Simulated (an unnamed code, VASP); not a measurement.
## SiNi: VASP beside the unnamed code

The input POSCAR:

```
SiNi
1.0
    2.9862502058      0.0000000000      0.0000000000
    0.0000000000      3.2507778458      0.0000000000
    0.0000000000      0.0000000000      4.6676955607
Si Ni
2 2
Direct
    0.5000000000      0.5000000000      0.8436520584
    0.0000000000      0.0000000000      0.1563479416
    0.5000000000      0.5000000000      0.3432138754
    0.0000000000      0.0000000000      0.6567861246
```

The input INCAR.step1:

```
PREC = Accurate
ENCUT = 520
ISMEAR = 0
SIGMA = 0.1
LREAL = F
LASPH = T
NELM = 60
NBANDS = 22
GGA = PE
ALGO = Normal
EDIFF = 1E-4
LWAVE = T
LCHARG = F
```

The input INCAR.step2:

```
PREC = Accurate
ENCUT = 520
EDIFF = 1E-7
ISMEAR = 0
SIGMA = 0.1
LREAL = F
LASPH = T
NELM = 60
ALGO = Normal
ISIF = 2
LWAVE = F
LCHARG = F
METAGGA = R2SCAN
LMIXTAU = T
NBANDS = 22
ISTART = 1
```

Contents of KPOINTS:

```
Automatic mesh
0
Gamma
  14 12 10
```

Input for the unnamed code:

```yaml
crystal:
  lattice:
    - [2.9862502058, 0.0, 0.0]
    - [0.0, 3.2507778458, 0.0]
    - [0.0, 0.0, 4.6676955607]
  atoms:
    - { symbol: Si, position: [0.5, 0.5, 0.8436520584] }
    - { symbol: Si, position: [0.0, 0.0, 0.1563479416] }
    - { symbol: Ni, position: [0.5, 0.5, 0.3432138754] }
    - { symbol: Ni, position: [0.0, 0.0, 0.6567861246] }
basis:
  ecutwfc: 500
kpoints:
  mp_grid: { grid: [14, 12, 10] }
  band_path:
    path:
      - [[0.0, 0.0, 0.0], [0.5, 0.0, 0.0], [0.5, 0.5, 0.0], [0.0, 0.5, 0.0], [0.0, 0.0, 0.0], [0.0, 0.0, 0.5], [0.5, 0.0, 0.5], [0.5, 0.5, 0.5], [0.0, 0.5, 0.5], [0.0, 0.0, 0.5]]
      - [[0.5, 0.0, 0.0], [0.5, 0.0, 0.5]]
      - [[0.0, 0.5, 0.0], [0.0, 0.5, 0.5]]
      - [[0.5, 0.5, 0.0], [0.5, 0.5, 0.5]]
    npoints: 14
hamiltonian:
  xc: r2scan
scf:
  occupations: { method: gaussian, width: 0.1 }
  n_extra_bands: 10
output:
  forces: true
  stress: true
  eigenvalues: true
  populations: true
  dos: { projected: true, de: 0.02, nscf_kmesh: { grid: [21, 18, 15] } }
  bader: true
  write_density: true
  write_potential: true
  elf: true
  volumetric_format: npy
```

Alike in both runs: task single point; functional r2SCAN; k mesh 14 × 12 × 10; occupations gaussian, width 0.1 eV; no spin polarisation.

```csv
,VASP,unnamed code
version,VASP 6.6.1,unnamed code
potentials or method,"VASP PAW PBE potentials, release 64 (Si, Ni)","scalar-relativistic, plane waves, PAW"
plane-wave cutoff (eV),520,500
valence electrons in the cell,28,44
```

|  | VASP | unnamed code | unnamed code less VASP |
| --- | --- | --- | --- |
| gap on the k mesh at the Fermi level (eV) | none | none | - |
| pressure (GPa) | 0.2 | 0.0 | -0.17 |
| rms of the force components (eV/Å) | 0.004 | 0.000 | -0.0040 |

VASP's potentials were made for PBE, not for r2SCAN. Atom by atom the forces differ by 0.004 eV/Å (rms over components). A gap of «none» marks a metal or a gap that the smearing closes. VASP's potentials hold 28 valence electrons a cell and the unnamed code's 44, so a difference there can come from the potentials and not from the codes.

Time and hardware:

|  | VASP | unnamed code |
| --- | --- | --- |
| wall time | not given | 226 s |
| run on | 1 core | 1 thread |
| processor | Intel Xeon 6975P-C (Granite Rapids) | Arm Neoverse V1 |
| launch command | `mpirun -np 1 vasp_std > vasp.out` | `dft run input.yaml --threads 1 --pin off --max-ram 2560MiB --backend cpu --events-out ev --progress --plain --runs-dir out` |

Each time is that of a single run on a host shared with other jobs, which can slow it. A time includes anything else that the run computed. The unnamed code was a development build. These times show the scale of the cost.
